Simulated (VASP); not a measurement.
# Al2Cu (I4/mcm) in VASP: further runs

Al2Cu is run at these levels: r2SCAN; tasks: single point.

Everything below comes from runs of VASP 6.6.1. Logs are shortened: lines on timing, memory, paths and dates and some standing lists are left out, and cuts for length are marked.

### 1 The cell of the first run

The structure is tetragonal, space group I4/mcm (No. 140). The conventional cell has a = 5.998 Å, b = 5.998 Å, c = 4.785 Å, α = 90.00°, β = 90.00°, γ = 90.00°. Within 3.4 Å of Al (site symmetry m2m) lie 4 Cu at 2.56 Å and 11 Al at 2.69 to 3.19 Å. Cu (site symmetry 422) has 2 Cu at 2.39 Å and 8 Al at 2.56 Å within 3.2 Å.

### 2 Single point, r2SCAN

File POSCAR:

```
Al2Cu
1.0
   -2.9988978291      2.9988978291      2.3927372905
    2.9988978291     -2.9988978291      2.3927372905
    2.9988978291      2.9988978291     -2.3927372905
Al Cu
4 2
Direct
    0.8413930800      0.6586069200      0.5000000000
    0.6586069200      0.1586069200      0.8172138300
    0.3413930800      0.8413930800      0.1827861700
    0.1586069200      0.3413930800      0.5000000000
    0.2500000000      0.2500000000      0.0000000000
    0.7500000000      0.7500000000      0.0000000000
```

File INCAR.step1:

```
  ALGO = Normal
  EDIFF = 1E-4
  ENCUT = 520
  GGA = PE
  ISMEAR = 0
  LASPH = T
  LCHARG = F
  LREAL = F
  LWAVE = T
  NBANDS = 26
  NELM = 60
  PREC = Accurate
  SIGMA = 0.1
```

File INCAR.step2:

```
  ALGO = Normal
  EDIFF = 1E-6
  ENCUT = 520
  ISIF = 2
  ISMEAR = 0
  ISTART = 1
  LASPH = T
  LCHARG = F
  LMIXTAU = T
  LREAL = F
  LWAVE = F
  METAGGA = R2SCAN
  NBANDS = 26
  NELM = 60
  PREC = Accurate
  SIGMA = 0.1
```

File KPOINTS:

```
k-points
0
Gamma
  6 6 6
```

Potentials or basis: VASP PAW PBE potentials, release 64 (Al, Cu).

Launch:

```sh
cat potpaw_PBE.64/Al/POTCAR potpaw_PBE.64/Cu/POTCAR > POTCAR
cp INCAR.step1 INCAR
mpirun -np 1 vasp_std > vasp.out
cp INCAR.step2 INCAR
mpirun -np 1 vasp_std > vasp.out
```

OUTCAR:

```text
EDIFF = 1E-6
   ENCUT = 520
   ISIF = 2
   ISMEAR = 0
   ISTART = 1
   LASPH = T
   LREAL = F
   METAGGA = R2SCAN
   NELM = 60
   PREC = Accurate

 ion  position               nearest neighbor table
   1  0.841  0.659  0.500-   5 2.56   6 2.56   6 2.56   5 2.56   4 2.69   4 2.85   4 2.85   3 3.06
                             2 3.06   2 3.06   3 3.06   3 3.19   2 3.19   3 3.19   2 3.19
   2  0.659  0.159  0.817-   5 2.56   6 2.56   5 2.56   6 2.56   3 2.69   3 2.85   3 2.85   4 3.06
                             1 3.06   1 3.06   4 3.06   1 3.19   4 3.19   1 3.19   4 3.19
   3  0.341  0.841  0.183-   5 2.56   6 2.56   5 2.56   6 2.56   2 2.69   2 2.85   2 2.85   4 3.06
                             1 3.06   1 3.06   4 3.06   4 3.19   1 3.19   1 3.19   4 3.19
   4  0.159  0.341  0.500-   6 2.56   5 2.56   5 2.56   6 2.56   1 2.69   1 2.85   1 2.85   3 3.06
                             2 3.06   2 3.06   3 3.06   3 3.19   2 3.19   2 3.19   3 3.19
   5  0.250  0.250  0.000-   6 2.39   6 2.39   1 2.56   4 2.56   1 2.56   4 2.56   2 2.56   3 2.56
                             2 2.56   3 2.56
   6  0.750  0.750  0.000-   5 2.39   5 2.39   4 2.56   1 2.56   4 2.56   1 2.56   3 2.56   2 2.56
                             3 2.56   2 2.56

  LATTYP: Found a body centered tetragonal cell.
 ALAT       =     5.9977956582
 C/A-ratio  =     0.7978722274

  Lattice vectors:

 A1 = (  -2.9988978291,   2.9988978291,   2.3927372905)
 A2 = (   2.9988978291,  -2.9988978291,   2.3927372905)
 A3 = (   2.9988978291,   2.9988978291,  -2.3927372905)

Analysis of symmetry for initial positions (statically):
=====================================================================
 Subroutine PRICEL returns:
 Original cell was already a primitive cell.

 Routine SETGRP: Setting up the symmetry group for a
 body centered tetragonal supercell.

 Subroutine GETGRP returns: Found 16 space group operations
 (whereof  8 operations were pure point group operations)
 out of a pool of 16 trial point group operations.

The static configuration has the point symmetry C_4h.
 The point group associated with its full space group is D_4h.

Analysis of symmetry for dynamics (positions and initial velocities):
=====================================================================
 Subroutine PRICEL returns:
 Original cell was already a primitive cell.

 Routine SETGRP: Setting up the symmetry group for a
 body centered tetragonal supercell.

 Subroutine GETGRP returns: Found 16 space group operations
 (whereof  8 operations were pure point group operations)
 out of a pool of 16 trial point group operations.

The dynamic configuration has the point symmetry C_4h.
 The point group associated with its full space group is D_4h.

 Subroutine INISYM returns: Found 16 space group operations
 (whereof  8 operations are pure point group operations),
 and found     1 'primitive' translations

----------------------------------------------------------------------------------------

                                     Primitive cell

  volume of cell :      86.0753

  direct lattice vectors                    reciprocal lattice vectors
    -2.998897829  2.998897829  2.392737290     0.000000000  0.166727921  0.208965690
     2.998897829 -2.998897829  2.392737290     0.166727921  0.000000000  0.208965690
     2.998897829  2.998897829 -2.392737290     0.166727921  0.166727921  0.000000000

  length of vectors
     4.869493621  4.869493621  4.869493621     0.267329122  0.267329122  0.235788887

  position of ions in fractional coordinates (direct lattice)
     0.841393080  0.658606920  0.500000000
     0.658606920  0.158606920  0.817213830
     0.341393080  0.841393080  0.182786170
     0.158606920  0.341393080  0.500000000
     0.250000000  0.250000000  0.000000000
     0.750000000  0.750000000  0.000000000

  ion indices of the primitive-cell ions
   primitive index   ion index
                 1           1
                 2           2
                 3           3
                 4           4
                 5           5
                 6           6

----------------------------------------------------------------------------------------

 KPOINTS: k-points

Automatic generation of k-mesh.
 Grid dimensions read from file:
 generate k-points for:    6    6    6

 Generating k-lattice:

  Cartesian coordinates                     Fractional coordinates (reciprocal lattice)
     0.000000000  0.027787987  0.034827615     0.166666667  0.000000000  0.000000000
     0.027787987  0.000000000  0.034827615     0.000000000  0.166666667  0.000000000
     0.027787987  0.027787987  0.000000000     0.000000000  0.000000000  0.166666667

  Length of vectors
     0.044554854  0.044554854  0.039298148

  Shift w.r.t. Gamma in fractional coordinates (k-lattice)
     0.000000000  0.000000000  0.000000000

 Subroutine IBZKPT returns following result:
 ===========================================

 Found     30 irreducible k-points:

 Following reciprocal coordinates:
            Coordinates               Weight
  0.000000  0.000000  0.000000      1.000000
  0.166667  0.000000 -0.000000      8.000000
  0.333333  0.000000 -0.000000      8.000000
  0.500000  0.000000  0.000000      4.000000
  0.166667  0.166667 -0.000000      8.000000
  0.333333  0.166667 -0.000000     16.000000
[... 16 lines left out ...]
 -0.333333 -0.333333  0.166667      8.000000
 -0.166667 -0.333333  0.166667      8.000000
 [... further k-points ...]
   k-points           NKPTS =     30   k-points in BZ     NKDIM =     30   number of bands    NBANDS=     26
   number of dos      NEDOS =    301   number of ions     NIONS =      6
   total plane-waves  NPLWV =  46656
   dimension x,y,z NGX =    36 NGY =   36 NGZ =   36
   dimension x,y,z NGXF=    72 NGYF=   72 NGZF=   72
   ions per type =               4   2
   NGX,Y,Z   is equivalent  to a cutoff of  12.29, 12.29, 12.29 a.u.
   NGXF,Y,Z  is equivalent  to a cutoff of  24.58, 24.58, 24.58 a.u.
 SYSTEM =  unknown system
   PREC   = accura    normal or accurate (medium, high low for compatibility)
   ISTART =      1    job   : 0-new  1-cont  2-samecut
   ICHARG =      0    charge: 1-file 2-atom 10-const
   ISPIN  =      1    spin polarized calculation?
   LNONCOLLINEAR =      F non collinear calculations
   LSORBIT =      F    spin-orbit coupling
   LASPH  =      T    aspherical Exc in radial PAW
   ENCUT  =  520.0 eV  38.22 Ry    6.18 a.u.   9.05  9.05  9.05*2*pi/ulx,y,z
   NELM   =     60;   NELMIN=  2; NELMDL=  0     # of ELM steps
   EDIFF  = 0.1E-05   stopping-criterion for ELM
   LREAL  =      F    real-space projection
   EDIFFG = 0.1E-04   stopping-criterion for IOM
   NSW    =      0    number of steps for IOM
   IBRION =     -1    ionic relax: 0-MD 1-quasi-New 2-CG
   NFREE  =      0    steps in history (QN), initial steepest desc. (CG)
   ISIF   =      2    stress and relaxation
   ISYM   =      2    0-nonsym 1-usesym 2-fastsym
   POTIM  = 0.5000    time-step for ionic-motion
   TEBEG  =    0.0;   TEEND  =   0.0 temperature during run
   PSTRESS=    0.0 pullay stress
   NELECT =      34.0000    total number of electrons
   NUPDOWN=      -1.0000    fix difference up-down
   EMIN   =  10.00;   EMAX   =-10.00  energy-range for DOS
   EFERMI =   0.00;   METHOD = LEGACY
   ISMEAR =     0;   SIGMA  =   0.10  broadening in eV -4-tet -1-fermi 0-gaus
   EFERMI_NEDOS =   21; number of points for ismear=-14 and -15
   IALGO  =     38    algorithm
   IMIX   =      4    mixing-type and parameters
     AMIX     =   0.40;   BMIX     =  1.00
     AMIX_MAG =   1.60;   BMIX_MAG =  1.00
  volume/ion in A,a.u.               =      14.35        96.81
  Fermi-wavevector in a.u.,A,eV,Ry     =   1.201181  2.269902 19.630964  1.442835
  Thomas-Fermi vector in A             =   2.336997
   LORBIT       =      0    0 simple, 1 ext, 2 COOP (PROOUT), +10 PAW based schemes
   METAGGA = R2SCAN    functional components
   LHFCALC =     F    Hartree Fock is set to
   AEXX    =    0.0000 exact exchange contribution
   IVDW    =     0    specifies the selected vdW correction
   LEPSILON=     F    determine dielectric tensor
   LRPA    =     F    only Hartree local field effects (RPA)
 non-spin polarized calculation
 Gauss-broadening in eV      SIGMA  =   0.10
  energy-cutoff  :      520.00
  volume of cell :       86.08
 maximum number of plane-waves:      2334
   NGX = 19   NGY = 19   NGZ = 19

 number of electron      34.0000017 magnetization

 Free energy of the ion-electron system (eV)
  ---------------------------------------------------
  ext. energy  EPLUGINS =         0.00000000
  ---------------------------------------------------
  free energy    TOTEN  =       -49.59452541 eV

  energy without entropy =      -49.57901232  energy(sigma->0) =      -49.58676886

 E-fermi :   8.3512     XC(G=0): -11.8836

 val. band max:        8.3374428711   @ k =   0.5000   0.3333  -0.0000
 cond. band min:       8.3581685447   @ k =   0.5000   0.5000   0.1667
 fundamental gap:      0.0207256736
 Fermi energy:         8.3512186490

 k-point     1 :       0.0000    0.0000    0.0000
  band No.  band energies     occupation
      1      -3.3303      2.00000
      2       2.6181      2.00000
      3       2.8403      2.00000
      4       2.8404      2.00000
      5       2.8696      2.00000
      6       3.8211      2.00000
[... 18 lines left out ...]
     25      14.0478      0.00000
     26      14.5872      0.00000

 k-point     2 :       0.1667    0.0000   -0.0000
  band No.  band energies     occupation
      1      -3.0136      2.00000
      2       2.5814      2.00000
      3       2.7142      2.00000
      4       2.8166      2.00000
      5       2.9280      2.00000
      6       3.7542      2.00000
[... 18 lines left out ...]
     25      14.4101      0.00000
[... 608 lines left out ...]
     25      15.6298      0.00000
     26      17.4721      0.00000

 k-point    24 :      -0.1667   -0.3333    0.1667
  band No.  band energies     occupation
      1      -1.4903      2.00000
      2       1.1923      2.00000
      3       2.1488      2.00000
      4       2.4849      2.00000
      5       3.1579      2.00000
      6       3.2105      2.00000
[... 18 lines left out ...]
     25      16.3087      0.00000
     26      16.3291      0.00000

 [... further k-points ...]

------------------------ aborting loop because EDIFF is reached ----------------------------------------

  FORCE on cell =-STRESS in cart. coord.  units (eV):
  Direction    XX          YY          ZZ          XY          YZ          ZX
  --------------------------------------------------------------------------------------
  -------------------------------------------------------------------------------------
  Total       -0.4573227     -0.4573227      1.2826054      0.0000000      0.0000000      0.0000000
  in kB       -8.5124585     -8.5124585     23.8740056      0.0000000      0.0000000      0.0000000
  external PRESSURE =       2.2830295 kB  Pullay stress =       0.0000000 kB

 VOLUME and BASIS-vectors are now :
 -----------------------------------------------------------------------------
  energy-cutoff  :      520.00
  volume of cell :       86.08
      direct lattice vectors                 reciprocal lattice vectors
    -2.998897829  2.998897829  2.392737290     0.000000000  0.166727921  0.208965690
     2.998897829 -2.998897829  2.392737290     0.166727921  0.000000000  0.208965690
     2.998897829  2.998897829 -2.392737290     0.166727921  0.166727921  0.000000000

 POSITION                                       TOTAL-FORCE (eV/Angst)
 -----------------------------------------------------------------------------------
      0.95129      2.04761      2.39274         0.030602     -0.030602      0.000000
      0.95129      3.95019      0.00000         0.030602      0.030602      0.000000
      2.04761     -0.95129      2.39274        -0.030602     -0.030602     -0.000000
      2.04761      0.95129      0.00000        -0.030602      0.030602      0.000000
      0.00000      0.00000      1.19637        -0.000000      0.000000      0.000000
      0.00000      0.00000      3.58911        -0.000000      0.000000      0.000000
 -----------------------------------------------------------------------------------
    total drift:                                0.000000     -0.000000      0.000000

  FREE ENERGIE OF THE ION-ELECTRON SYSTEM (eV)
  ---------------------------------------------------
  free  energy   TOTEN  =       -49.5945254109 eV

  energy  without entropy=      -49.5790123168  energy(sigma->0) =      -49.58676886
```

Wall time 2 min (1 thread of Intel Xeon 6975P-C (Granite Rapids), shared host); peak memory 0.24 GiB.

What came out:

| Property | Result |
| --- | --- |
| Free energy | -49.5945 eV |
| Pressure | 0.2 GPa |
| Largest force | 0.043 eV/Å |
| Band gap on the k mesh | zero (bands 17 and 18 overlap by 4.47 eV) |

Forces in eV/Å, atoms in the order of the input:
```
Al   0.031 -0.031  0.000
Al   0.031  0.031  0.000
Al  -0.031 -0.031  0.000
Al  -0.031  0.031  0.000
Cu   0.000  0.000  0.000
Cu   0.000  0.000  0.000
```

Stress tensor (GPa, compression positive):
```
-0.85  0.00  0.00
 0.00 -0.85  0.00
 0.00  0.00  2.39
```

Caveat: the PAW data sets were made with another functional, which shifts forces and pressure a little.

### 3 Single point, r2SCAN

This run uses another cell than the first one, of 14.39 Å³/atom.

File POSCAR:

```
Al2Cu
1.0
   -2.9954114141      2.9954114141      2.4061210252
    2.9954114141     -2.9954114141      2.4061210252
    2.9954114141      2.9954114141     -2.4061210252
Al Cu
4 2
Direct
    0.8405393595      0.6594606405      0.5000000000
    0.6594606405      0.1594606405      0.8189212811
    0.3405393595      0.8405393595      0.1810787189
    0.1594606405      0.3405393595      0.5000000000
    0.2500000000      0.2500000000      0.0000000000
    0.7500000000      0.7500000000      0.0000000000
```

File INCAR.step1:

```
SYSTEM = Al2Cu
PREC = Accurate
ENCUT = 520
ISMEAR = 0
SIGMA = 0.1
LREAL = .FALSE.
LASPH = .TRUE.
NELM = 80
NBANDS = 26
GGA = PE
ALGO = Normal
EDIFF = 1E-4
LWAVE = .TRUE.
LCHARG = .FALSE.
```

File INCAR.step2:

```
SYSTEM = Al2Cu
PREC = Accurate
ENCUT = 520
EDIFF = 1E-7
ISMEAR = 0
SIGMA = 0.1
LREAL = .FALSE.
LASPH = .TRUE.
NELM = 80
ALGO = Normal
ISIF = 2
LWAVE = .FALSE.
LCHARG = .FALSE.
METAGGA = R2SCAN
LMIXTAU = .TRUE.
NBANDS = 26
ISTART = 1
```

File KPOINTS:

```
Automatic mesh
0
G
  10 10 10
  0 0 0
```

Potentials or basis: VASP PAW PBE potentials, release 64 (Al, Cu).

Launch:

```sh
cat potpaw_PBE.64/Al/POTCAR potpaw_PBE.64/Cu/POTCAR > POTCAR
cp INCAR.step1 INCAR
mpirun -np 1 vasp_std > vasp.out
cp INCAR.step2 INCAR
mpirun -np 1 vasp_std > vasp.out
```

Wall time 8.3 min (1 thread of Intel Xeon 6975P-C (Granite Rapids), shared host); peak memory 0.35 GiB.

Results (log left out):

```yaml
Free_energy: -49.5531 eV
Pressure: -0.1 GPa
Largest_force: 0.005 eV/Å
Band_gap_on_the_k_mesh: zero (bands 17 and 18 overlap by 4.75 eV)
```

Forces on the atoms (eV/Å):
```
Al  -0.003  0.003  0.000
Al  -0.003 -0.003  0.000
Al   0.003  0.003  0.000
Al   0.003 -0.003  0.000
Cu   0.000  0.000  0.000
Cu   0.000  0.000  0.000
```

Stress tensor (GPa, compression positive):
```
-0.13  0.00  0.00
 0.00 -0.13  0.00
 0.00  0.00 -0.01
```

Levels at points of the mesh, in eV from the Fermi level:
```csv
k point,band 13,band 14,band 15,band 16,band 17,band 18,band 19,band 20,band 21,band 22
"(0.00, 0.00, 0.00)",-3.25,-2.12,-1.53,-1.40,-1.40,-0.97,-0.03,0.03,1.74,1.74
"(0.50, 0.00, 0.00)",-3.32,-3.32,-2.78,-2.78,0.24,0.24,4.36,4.36,4.61,4.61
"(0.50, 0.50, 0.00)",-3.14,-3.03,-1.68,-1.47,-0.78,-0.74,0.86,1.41,4.91,5.00
"(0.50, 0.50, 0.50)",-3.58,-3.44,-3.44,-1.96,2.83,3.09,3.09,3.53,4.75,5.17
```

Caveat: the PAW data sets were made with another functional, which shifts forces and pressure a little.

The gap in the log of VASP goes by the Fermi energy; the results here count the filled bands.